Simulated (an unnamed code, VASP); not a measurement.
## H4Pt4CSe8 in VASP and in the unnamed code

```xyz
17
Lattice="7.5000 0.0000 0.0000 -3.7500 6.4952 0.0000 0.0000 0.0000 14.9000" Properties=species:S:1:pos:R:3 pbc="T T T"
Pt   -0.0103    0.0152    1.9610
Pt   -1.8864    3.2594    1.9593
Pt    3.7358    0.0143    1.9539
Pt    1.8621    3.2571    1.9607
Se    1.8651    1.0938    3.2725
Se   -0.0123    2.1779    0.6491
Se   -0.0119    4.3459    3.2662
Se   -1.8906    5.4232    0.6478
Se    5.6104    1.0935    3.2673
Se    3.7380    2.1819    0.6467
Se    3.7376    4.3430    3.2660
Se    1.8661    5.4234    0.6530
C    -0.0527    2.2052    6.9920
H    -0.8346    2.8538    6.5813
H    -0.2159    1.1768    6.6507
H     0.9273    2.5526    6.6465
H    -0.0877    2.2376    8.0861
```

Alike in both runs: functional PBE; k mesh 2 × 2 × 1; occupations fermi-dirac, width 0.05 eV; no spin polarisation.

The unnamed code relaxed the structure, and its values are those at the end. VASP's run is a single point on that final structure, the one shown.

|  | VASP | unnamed code |
| --- | --- | --- |
| version | VASP 6.6.1 | unnamed code |
| potentials or method | VASP PAW PBE potentials, release 64 (Pt, Se, C, H), cutoff 520 eV | scalar-relativistic, plane waves, PAW |
| valence electrons in the cell | 96 | 208 |

|  | VASP | unnamed code | unnamed code less VASP |
| --- | --- | --- | --- |
| rms of the force components (eV/Å) | 0.017 | 0.016 | -0.0009 |

VASP's potentials hold 96 valence electrons a cell and the unnamed code's 208, so a difference there can come from the potentials and not from the codes.

The k mesh is coarse, so the values compare programs but aren't converged. Spin-orbit coupling is off throughout.

Cost of the runs:

- unnamed code: 117 s of wall time on 2 threads of an Intel Xeon Platinum 8488C (Sapphire Rapids), started by `dft run input.yaml --threads 2 --pin off --max-ram 5120MiB --backend cpu --events-out ev --progress --plain --runs-dir out`.

Each run was timed once on a host shared with other jobs, which can slow it. The unnamed code's time covers its whole relaxation, of 11 steps. The unnamed code was a development build.
